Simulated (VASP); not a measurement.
# PbO (P4/nmm) in VASP: further runs

The runs below take PbO through single point, with HSE06, BLYP, PBEsol, r2SCAN50, PBE.

All numbers are computed with VASP 6.6.1; they aren't measurements. Logs are shortened: lines on timing, memory, paths and dates and some standing lists are left out, and cuts for length are marked.

## (1) The cell of the first run

It takes space group P4/nmm (No. 129, tetragonal). Conventional cell: a = 3.990 Å, b = 3.990 Å, c = 5.010 Å, α = 90.00°, β = 90.00°, γ = 90.00°. Within 3.1 Å of Pb (site symmetry 4mm) lie 4 O at 2.33 Å. O (site symmetry -4m2) has 4 Pb at 2.33 Å and 4 O at 2.82 Å within 3.1 Å.

## (2) Single point, HSE06

POSCAR

```
PbO
1.0
    3.9900000000      0.0000000000      0.0000000000
    0.0000000000      3.9900000000      0.0000000000
    0.0000000000      0.0000000000      5.0100000000
Pb O
2 2
Direct
    0.5000000000      0.0000000000      0.7600000000
    0.0000000000      0.5000000000      0.2400000000
    0.5000000000      0.5000000000      0.0000000000
    0.0000000000      0.0000000000      0.0000000000
```

INCAR.step1

```
SYSTEM = PbO
ALGO = Normal
EDIFF = 1E-5
ENCUT = 520
GGA = PE
GGA_COMPAT = .FALSE.
ISIF = 2
ISMEAR = 0
KPAR = 4
LASPH = .TRUE.
LCHARG = .FALSE.
LREAL = .FALSE.
LWAVE = .TRUE.
NBANDS = 28
NELM = 120
PREC = Accurate
SIGMA = 0.05
```

INCAR.step2

```
SYSTEM = PbO
ALGO = Normal
EDIFF = 1E-6
ENCUT = 520
GGA = PE
GGA_COMPAT = .FALSE.
HFSCREEN = 0.2079
ISIF = 2
ISMEAR = 0
ISTART = 1
KPAR = 4
LASPH = .TRUE.
LCHARG = .FALSE.
LHFCALC = .TRUE.
LREAL = .FALSE.
LWAVE = .FALSE.
NBANDS = 28
NELM = 120
PREC = Accurate
PRECFOCK = Normal
SIGMA = 0.05
```

KPOINTS

```
k-points
0
G
  5 5 4
  0 0 0
```

Potentials or basis: VASP PAW PBE potentials, release 64 (Pb_d, O).

On the command line:

```bash
$ cat potpaw_PBE.64/Pb_d/POTCAR potpaw_PBE.64/O/POTCAR > POTCAR
$ cp INCAR.step1 INCAR
$ mpirun -np 4 vasp_std > vasp.out
$ cp INCAR.step2 INCAR
$ mpirun -np 4 vasp_std > vasp.out
```

OUTCAR:

```text
SYSTEM = PbO
   EDIFF = 1E-6
   ENCUT = 520
   GGA = PE
   HFSCREEN = 0.2079
   ISIF = 2
   ISMEAR = 0
   ISTART = 1
   LASPH = .TRUE.
   LHFCALC = .TRUE.
   LREAL = .FALSE.
   NELM = 120
   PREC = Accurate
   PRECFOCK = Normal

 ion  position               nearest neighbor table
   1  0.500  0.000  0.760-   3 2.33   4 2.33   3 2.33   4 2.33   2 3.71   2 3.71   2 3.71   2 3.71
                             2 3.84   2 3.84   2 3.84   2 3.84
   2  0.000  0.500  0.240-   3 2.33   4 2.33   4 2.33   3 2.33   1 3.71   1 3.71   1 3.71   1 3.71
                             1 3.84   1 3.84   1 3.84   1 3.84
   3  0.500  0.500  0.000-   1 2.33   2 2.33   1 2.33   2 2.33
   4  0.000  0.000  0.000-   1 2.33   2 2.33   2 2.33   1 2.33

  LATTYP: Found a simple tetragonal cell.
 ALAT       =     3.9900000000
 C/A-ratio  =     1.2556390977

  Lattice vectors:

 A1 = (   3.9900000000,   0.0000000000,   0.0000000000)
 A2 = (   0.0000000000,   3.9900000000,   0.0000000000)
 A3 = (   0.0000000000,   0.0000000000,   5.0100000000)

Analysis of symmetry for initial positions (statically):
=====================================================================
 Subroutine PRICEL returns:
 Original cell was already a primitive cell.

 Routine SETGRP: Setting up the symmetry group for a
 simple tetragonal supercell.

 Subroutine GETGRP returns: Found 16 space group operations
 (whereof  8 operations were pure point group operations)
 out of a pool of 16 trial point group operations.

The static configuration has the point symmetry D_2d.
 The point group associated with its full space group is D_4h.

Analysis of symmetry for dynamics (positions and initial velocities):
=====================================================================
 Subroutine PRICEL returns:
 Original cell was already a primitive cell.

 Routine SETGRP: Setting up the symmetry group for a
 simple tetragonal supercell.

 Subroutine GETGRP returns: Found 16 space group operations
 (whereof  8 operations were pure point group operations)
 out of a pool of 16 trial point group operations.

The dynamic configuration has the point symmetry D_2d.
 The point group associated with its full space group is D_4h.

 Subroutine INISYM returns: Found 16 space group operations
 (whereof  8 operations are pure point group operations),
 and found     1 'primitive' translations

[... 96 lines left out ...]
   NFREE  =      0    steps in history (QN), initial steepest desc. (CG)
   ISIF   =      2    stress and relaxation
   ISYM   =      3    0-nonsym 1-usesym 2-fastsym
   POTIM  = 0.5000    time-step for ionic-motion
   TEBEG  =    0.0;   TEEND  =   0.0 temperature during run
   PSTRESS=    0.0 pullay stress
   NELECT =      40.0000    total number of electrons
   NUPDOWN=      -1.0000    fix difference up-down
   EMIN   =  10.00;   EMAX   =-10.00  energy-range for DOS
   EFERMI =   0.00;   METHOD = LEGACY
   ISMEAR =     0;   SIGMA  =   0.05  broadening in eV -4-tet -1-fermi 0-gaus
   EFERMI_NEDOS =   21; number of points for ismear=-14 and -15
   IALGO  =     38    algorithm
   IMIX   =      1    mixing-type and parameters
     AMIX     =   0.40;   BMIX     =  1.00
     AMIX_MAG =   1.60;   BMIX_MAG =  1.00
  volume/ion in A,a.u.               =      19.94       134.56
  Fermi-wavevector in a.u.,A,eV,Ry     =   1.300670  2.457909 23.017539  1.691741
  Thomas-Fermi vector in A             =   2.431853
   LORBIT       =      0    0 simple, 1 ext, 2 COOP (PROOUT), +10 PAW based schemes
   GGA     = PE    functional components
   LHFCALC =     T    Hartree Fock is set to
   PRECFOCK=normal    Normal, Fast or Accurate (Low or Medium for compatibility)
   ENCUT4O =  -1.0   cutoff for four orbital integrals eV
   NKREDX  =     1    reduce k-point grid by
   NKREDY  =     1    reduce k-point grid by
   NKREDZ  =     1    reduce k-point grid by
   AEXX    =    0.2500 exact exchange contribution
   HFSCREEN=    0.2079 screening length (either q_TF or 0.3 A-1)
   HFSCREENC=   0.2079 screening length for correlation (either q_TF or 0.3 A-1)
   ENCUTFOCK=  -1.0 apply spherical cutoff to Coloumb kernel
   IVDW    =     0    specifies the selected vdW correction
   LEPSILON=     F    determine dielectric tensor
   LRPA    =     F    only Hartree local field effects (RPA)
 non-spin polarized calculation
 Gauss-broadening in eV      SIGMA  =   0.05
  energy-cutoff  :      520.00
  volume of cell :       79.76
 maximum number of plane-waves:      2179
 NGX is ok and might be reduce to    30

 number of electron      39.9999999 magnetization

 Free energy of the ion-electron system (eV)
  ---------------------------------------------------
  ext. energy  EPLUGINS =         0.00000000
  ---------------------------------------------------
  free energy    TOTEN  =       -26.44895914 eV

  energy without entropy =      -26.44895914  energy(sigma->0) =      -26.44895914

 E-fermi :   4.8245     XC(G=0):  -8.1232

 val. band max:        4.5637900607   @ k =   0.0000   0.0000   0.0000
 cond. band min:       6.8256365536   @ k =   0.4000   0.4000   0.0000
 fundamental gap:      2.2618464929
 Fermi energy:         4.8244717931

 k-point     1 :       0.0000    0.0000    0.0000
  band No.  band energies     occupation
      1     -15.7738      2.00000
      2     -15.1394      2.00000
      3     -13.0072      2.00000
      4     -13.0072      2.00000
      5     -12.9453      2.00000
      6     -12.9318      2.00000
[... 547 lines left out ...]
     27      16.6705      0.00000
     28      16.8066      0.00000

------------------------ aborting loop because EDIFF is reached ----------------------------------------

  FORCE on cell =-STRESS in cart. coord.  units (eV):
  Direction    XX          YY          ZZ          XY          YZ          ZX
  --------------------------------------------------------------------------------------
  -------------------------------------------------------------------------------------
  Total       -0.3361722     -0.3361722     -0.4262668      0.0000000      0.0000000      0.0000000
  in kB       -6.7528783     -6.7528783     -8.5626572      0.0000000      0.0000000      0.0000000
  external PRESSURE =      -7.3561379 kB  Pullay stress =       0.0000000 kB

 VOLUME and BASIS-vectors are now :
 -----------------------------------------------------------------------------
  energy-cutoff  :      520.00
  volume of cell :       79.76
      direct lattice vectors                 reciprocal lattice vectors
     3.990000000  0.000000000  0.000000000     0.250626566  0.000000000  0.000000000
     0.000000000  3.990000000  0.000000000     0.000000000  0.250626566  0.000000000
     0.000000000  0.000000000  5.010000000     0.000000000  0.000000000  0.199600798

 POSITION                                       TOTAL-FORCE (eV/Angst)
 -----------------------------------------------------------------------------------
      1.99500      0.00000      3.80760         0.000000      0.000000      0.587994
      0.00000      1.99500      1.20240        -0.000000      0.000000     -0.587994
      1.99500      1.99500      0.00000        -0.000000     -0.000000      0.000000
      0.00000      0.00000      0.00000        -0.000000      0.000000      0.000000
 -----------------------------------------------------------------------------------
    total drift:                                0.000000     -0.000001     -0.000000

  FREE ENERGIE OF THE ION-ELECTRON SYSTEM (eV)
  ---------------------------------------------------
  free  energy   TOTEN  =       -26.4489591432 eV

  energy  without entropy=      -26.4489591432  energy(sigma->0) =      -26.44895914
```

OUTCAR.step1:

```text
SYSTEM = PbO
   EDIFF = 1E-5
   ENCUT = 520
   GGA = PE
   ISIF = 2
   ISMEAR = 0
[... 783 lines left out ...]
      1.99500      0.00000      3.80760         0.000000     -0.000000     -0.027403
      0.00000      1.99500      1.20240        -0.000000     -0.000000      0.027403
      1.99500      1.99500      0.00000         0.000000      0.000000      0.000000
      0.00000      0.00000      0.00000        -0.000000     -0.000000      0.000000
 -----------------------------------------------------------------------------------
    total drift:                                0.000000      0.000000      0.000000

  FREE ENERGIE OF THE ION-ELECTRON SYSTEM (eV)
  ---------------------------------------------------
  free  energy   TOTEN  =       -21.4369818095 eV

  energy  without entropy=      -21.4369818095  energy(sigma->0) =      -21.43698181
```

Wall time 33 min (4 MPI ranks of Intel Xeon Platinum 8175M at 2.50GHz (Skylake/Cascade Lake), shared host); peak memory 0.33 GiB.

Results:

```
Free energy            : -26.4490 eV
Pressure               : -0.7 GPa
Largest force          : 0.588 eV/Å
Band gap on the k mesh : 2.26 eV (least direct gap 3.27 eV)
```

Forces on the atoms (eV/Å):
```
Pb   0.000  0.000  0.588
Pb   0.000  0.000 -0.588
O    0.000  0.000  0.000
O    0.000  0.000  0.000
```

Stress tensor (GPa, compression positive):
```
-0.68  0.00  0.00
 0.00 -0.68  0.00
 0.00  0.00 -0.86
```

Caveat: the PAW data sets were made with another functional, which shifts forces and pressure a little; spin-orbit coupling is left out, which moves the levels of the heavy elements. A k mesh can miss the band edges.

## (3) Single point, BLYP

This run uses another cell than the first one, of 20.34 Å³/atom.

INCAR

```
SYSTEM = PbO
PREC = Accurate ; ENCUT = 1340
EDIFF = 1E-6 ; ISMEAR = -1
SIGMA = 0.05 ; LREAL = .False.
LASPH = .True. ; NELM = 120
ALGO = Normal ; ISIF = 2
LWAVE = .False. ; LCHARG = .False.
GGA = B5 ; ALDAX = 1.0
AGGAX = 1.0 ; AGGAC = 1.0
ALDAC = 0.0 ; NBANDS = 28
GGA_COMPAT = .False.
```

KPOINTS

```
Automatic mesh
0
Gamma
  7 7 6
  0 0 0
```

POSCAR

```
PbO
1.0
    4.0164246111      0.0000000000      0.0000000000
    0.0000000000      4.0164246111      0.0000000000
    0.0000000000      0.0000000000      5.0431797749
Pb O
2 2
Direct
    0.5000000000      0.0000000000      0.7600000000
    0.0000000000      0.5000000000      0.2400000000
    0.5000000000      0.5000000000      0.0000000000
    0.0000000000      0.0000000000      0.0000000000
```

Potentials or basis: VASP PAW PBE potentials, release 64 (Pb_d, O_h).

On the command line:

```bash
$ cat potpaw_PBE.64/Pb_d/POTCAR potpaw_PBE.64/O_h/POTCAR > POTCAR
$ mpirun -np 1 vasp_std > vasp.out
```

It took 8.6 min on 1 thread of Intel Xeon Platinum 8259CL at 2.50GHz (Skylake/Cascade Lake), shared host; peak memory 0.55 GiB.

It converged, with:

* Free energy: -19.9713 eV
* Pressure: 5.1 GPa
* Largest force: 0.055 eV/Å
* Band gap on the k mesh: 1.54 eV (least direct gap 2.42 eV)

Forces in eV/Å, atoms in the order of the input:
```
Pb   0.000  0.000 -0.055
Pb   0.000  0.000  0.055
O    0.000  0.000  0.000
O    0.000  0.000  0.000
```

Stress tensor (GPa, compression positive):
```
5.61 0.00 0.00
0.00 5.61 0.00
0.00 0.00 4.00
```

Levels at points of the mesh, in eV from the valence-band top:
```tsv
k point	band 18	band 19	band 20	band 21	band 22	band 23
(0.00, 0.00, 0.00)	-1.45	-1.45	0.00	2.47	5.49	5.49
(0.00, 0.00, 0.50)	-1.48	-1.48	-0.85	2.14	3.95	3.95
```

Caveat: the cell stands under pressure; the PAW data sets were made with another functional, which shifts forces and pressure a little; spin-orbit coupling is left out, which moves the levels of the heavy elements. A k mesh can miss the band edges.

## (4) Single point, PBEsol, non-collinear spin, zero start, spin-orbit coupling

INCAR

```
SYSTEM = PbO
ALGO     = Normal         ! electronic algorithm
EDIFF    = 1E-6           ! SCF threshold, eV
ENCUT    = 600            ! plane-wave cutoff, eV
GGA      = PS             ! functional
GGA_COMPAT= .FALSE.      
ISIF     = 2              ! what is computed and relaxed
ISMEAR   = -1             ! smearing method
LASPH    = .TRUE.         ! aspherical terms in the spheres
LCHARG   = .FALSE.        ! write CHGCAR
LNONCOLLINEAR= .TRUE.         ! non-collinear magnetism
LORBIT   = 11             ! projections on sites
LORBMOM  = .TRUE.       
LREAL    = .FALSE.        ! projectors in reciprocal space
LSORBIT  = .TRUE.         ! spin-orbit coupling
LWAVE    = .FALSE.        ! write WAVECAR
MAGMOM   = 0 0 0 0 0 0 0 0 0 0 0 0 ! initial moments
NBANDS   = 54             ! bands
NELM     = 200            ! most SCF steps
PREC     = Accurate       ! precision mode
SIGMA    = 0.05           ! smearing width, eV
```

KPOINTS

```
k-points
0
G
  7 7 6
  0 0 0
```

POSCAR

```
PbO
1.0
    3.9900000000      0.0000000000      0.0000000000
    0.0000000000      3.9900000000      0.0000000000
    0.0000000000      0.0000000000      5.0100000000
Pb O
2 2
Direct
    0.5000000000      0.0000000000      0.7600000000
    0.0000000000      0.5000000000      0.2400000000
    0.5000000000      0.5000000000      0.0000000000
    0.0000000000      0.0000000000      0.0000000000
```

Potentials or basis: VASP PAW PBE potentials, release 64 (Pb_d, O).

On the command line:

```bash
$ cat potpaw_PBE.64/Pb_d/POTCAR potpaw_PBE.64/O/POTCAR > POTCAR
$ mpirun -np 1 vasp_ncl > vasp.out
```

Wall time 11 min (1 thread of Oxide Virtual Turin-like, shared host); peak memory 0.5 GiB.

It converged, with:

```
Free energy                                           : -23.6302 eV
Pressure                                              : -1.0 GPa
Largest force                                         : 0.264 eV/Å
Net moment                                            : 0.00 μB per cell
Valence electrons inside the program's atomic spheres : Pb 11.88; O 4.93
```

Forces on the atoms (eV/Å):
```
Pb   0.000  0.000  0.264
Pb   0.000  0.000 -0.264
O    0.000  0.000  0.000
O    0.000  0.000  0.000
```

Stress tensor (GPa, compression positive):
```
-0.96  0.00  0.00
 0.00 -0.96  0.00
 0.00  0.00 -1.06
```

Moments on the atoms (μB; x, y, z):
```
Pb  0.00 0.00 0.00
Pb  0.00 0.00 0.00
O   0.00 0.00 0.00
O   0.00 0.00 0.00
```

Caveat: the PAW data sets were made with another functional, which shifts forces and pressure a little.

## (5) Single point, r2SCAN50

POSCAR is that of step 4.

INCAR.step1, as its differences from that of step 2:

```diff
@@ -3,3 +3,3 @@
 EDIFF = 1E-5
-ENCUT = 520
+ENCUT = 580
 GGA = PE
@@ -7,4 +7,3 @@
 ISIF = 2
-ISMEAR = 0
-KPAR = 4
+ISMEAR = -1
 LASPH = .TRUE.
```

INCAR.step2

```
SYSTEM = PbO
AEXX = 0.5
ALGO = Normal
EDIFF = 1E-6
ENCUT = 580
GGA_COMPAT = .FALSE.
ISIF = 2
ISMEAR = -1
ISTART = 1
LASPH = .TRUE.
LCHARG = .FALSE.
LHFCALC = .TRUE.
LMIXTAU = .TRUE.
LREAL = .FALSE.
LWAVE = .FALSE.
METAGGA = R2SCAN
NBANDS = 28
NELM = 120
PREC = Accurate
PRECFOCK = Normal
SIGMA = 0.05
```

KPOINTS

```
k-points
0
G
  4 4 3
  0 0 0
```

On the command line:

```bash
$ cat potpaw_PBE.64/Pb_d/POTCAR potpaw_PBE.64/O/POTCAR > POTCAR
$ cp INCAR.step1 INCAR
$ mpirun -np 1 vasp_std > vasp.out
$ cp INCAR.step2 INCAR
$ mpirun -np 1 vasp_std > vasp.out
```

Run time: 71 min. Hardware: 1 thread of Oxide Virtual Turin-like, shared host; peak memory 0.22 GiB.

Results (log left out):

| Property | Result |
| --- | --- |
| Free energy | -91.5228 eV |
| Pressure | -4.8 GPa |
| Largest force | 1.152 eV/Å |
| Band gap on the k mesh | 4.08 eV (least direct gap 5.84 eV) |

Forces on the atoms (eV/Å):
```
Pb   0.000  0.000  1.152
Pb   0.000  0.000 -1.152
O    0.000  0.000  0.000
O    0.000  0.000  0.000
```

Stress tensor (GPa, compression positive):
```
-5.07  0.00  0.00
 0.00 -5.07  0.00
 0.00  0.00 -4.22
```

Levels at points of the mesh, in eV from the valence-band top:
```
           k point  band 16  band 17  band 18  band 19  band 20  band 21  band 22  band 23  band 24  band 25
(0.00, 0.00, 0.00)    -5.67    -2.80    -2.69    -2.69     0.00     5.84     9.11     9.11     9.16    10.49
(0.50, 0.00, 0.00)    -4.41    -4.25    -4.25    -2.25    -2.25     6.71     6.71    10.48    10.48    10.65
(0.50, 0.50, 0.00)    -4.71    -2.09    -2.09    -1.97    -1.97     4.08     4.08     8.63     8.63    12.11
```

Caveat: the cell stands under tension; the PAW data sets were made with another functional, which shifts forces and pressure a little; spin-orbit coupling is left out, which moves the levels of the heavy elements. A k mesh can miss the band edges.

(Part 1 of 2 ends here.)
